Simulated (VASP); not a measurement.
LaF2:

```
La F
1.0
     3.34506    0.00000    0.00000
    -1.67253    2.89691    0.00000
     0.00000    0.00000    5.39628
La F
1 2
Direct
  0.00000 0.00000 0.00000
  0.33333 0.66667 0.25200
  0.66667 0.33333 0.74800
```

- Program: VASP 6.6.1
- Task: relaxation of cell and atoms
- Functional: PBE
- Potentials or basis: VASP PAW PBE potentials, release 64 (La, F)
- Cutoff: 600 eV
- k mesh: 12 × 12 × 6
- Occupations: gaussian, width 0.05 eV
- Spin: no spin polarisation

At the start: pressure 17.1 GPa; volume 17.43 Å³/atom.

Problem. How do energy, volume and symmetry change on relaxing?

Solution. Over 10 steps the energy falls by 163.5 meV/atom and the volume is 20.50 Å³/atom (+17.6 %); space group P-3m1 (No. 164, to 0.1 Å) before and after.

The path:
```tsv
step	energy change (eV)	largest force (eV/Å)	pressure (GPa)	volume (Å³)
1	0.0000	1.5249	17.05	52.29
2	-0.2314	1.2034	-6.80	67.60
3	-0.4399	0.3462	0.06	60.42
4	-0.4399	0.3182	0.32	60.25
5	-0.4670	0.2116	0.19	60.70
6	-0.4896	0.0127	-0.24	61.79
7	-0.4903	0.0151	-0.14	61.64
8	-0.4903	0.0202	-0.12	61.61
9	-0.4903	0.0104	0.11	61.43
10	-0.4904	0.0033	0.01	61.51
```

Final structure:
```yaml
crystal:
  lattice:
    - [3.63924, 0.00000, 0.00000]
    - [-1.81962, 3.15167, 0.00000]
    - [0.00000, 0.00000, 5.36292]
  atoms:
    - { symbol: La, position: [0.00000, 0.00000, 0.00000] }
    - { symbol: F, position: [0.33333, 0.66667, 0.25201] }
    - { symbol: F, position: [0.66667, 0.33333, 0.74799] }
```

Caveat: the volume moved by over 15 % at a fixed basis, so the end points are rough; an odd number of electrons without spin polarisation forces a metal; a magnetic or distorted state may lie lower.

Time and hardware: the PBE cell relaxation behind this (3 atoms in its input) took 5.2 min (wall time) on one MPI rank of Intel Xeon 6975P-C (Granite Rapids). Command: `mpirun -np 1 vasp_std > vasp.out`. The host was shared with other jobs.
